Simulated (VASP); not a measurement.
Set up this calculation in VASP 6.6.1, as the native input.

```yaml
Task: single point
Functional: PBE
Potentials_or_basis: VASP PAW PBE potentials, release 64 (Ba_sv, F)
Cutoff: 600 eV
k_mesh: 6 × 6 × 6
Occupations: gaussian, width 0.02 eV
Spin: no spin polarisation
Dipole_correction: no
Further_INCAR_settings: ALGO = Normal; EDIFF = 1e-06; NBANDS = 19
```

The structure of BaF2 lies in POSCAR:

```
BaF2
1.0
    0.0000000000      3.0443444327      3.0443444327
    3.0443444327      0.0000000000      3.0443444327
    3.0443444327      3.0443444327      0.0000000000
Ba F
1 2
Direct
    0.0000000000      0.0000000000      0.0000000000
    0.2500000000      0.2500000000      0.2500000000
    0.7500000000      0.7500000000      0.7500000000
```

This cell differs from its parent crystal: Ca replaced by Ba, lengths x 1.081, strained.

The input as run:

INCAR

```
SYSTEM = BaF2
  PREC = Accurate
  ENCUT = 600
  EDIFF = 1E-6
  ISMEAR = 0
  SIGMA = 0.02
  LREAL = .FALSE.
  LASPH = .TRUE.
  NELM = 120
  ALGO = Normal
  ISIF = 2
  LWAVE = .FALSE.
  LCHARG = .FALSE.
  GGA = PE
  NBANDS = 19
  GGA_COMPAT = .FALSE.
```

KPOINTS

```
Automatic mesh
0
G
  6 6 6
  0 0 0
```

Potentials or basis: VASP PAW PBE potentials, release 64 (Ba_sv, F).

The run is started by

```console
$ cat potpaw_PBE.64/Ba_sv/POTCAR potpaw_PBE.64/F/POTCAR > POTCAR
$ mpirun -np 1 vasp_std > vasp.out
```

Results of the run:

The pressure is 6.3 GPa. The band gap on the k mesh is 7.02 eV, indirect (least direct gap 7.11 eV).

Caveat: the cell differs from its parent crystal (Ca replaced by Ba, lengths x 1.081, strained); spin-orbit coupling is left out, which moves the levels of the heavy elements.

It took 14 s on 1 thread of Intel(R) Xeon(R) 6975P-C (Granite Rapids), with other jobs on the host, peak memory 0.2 GiB.
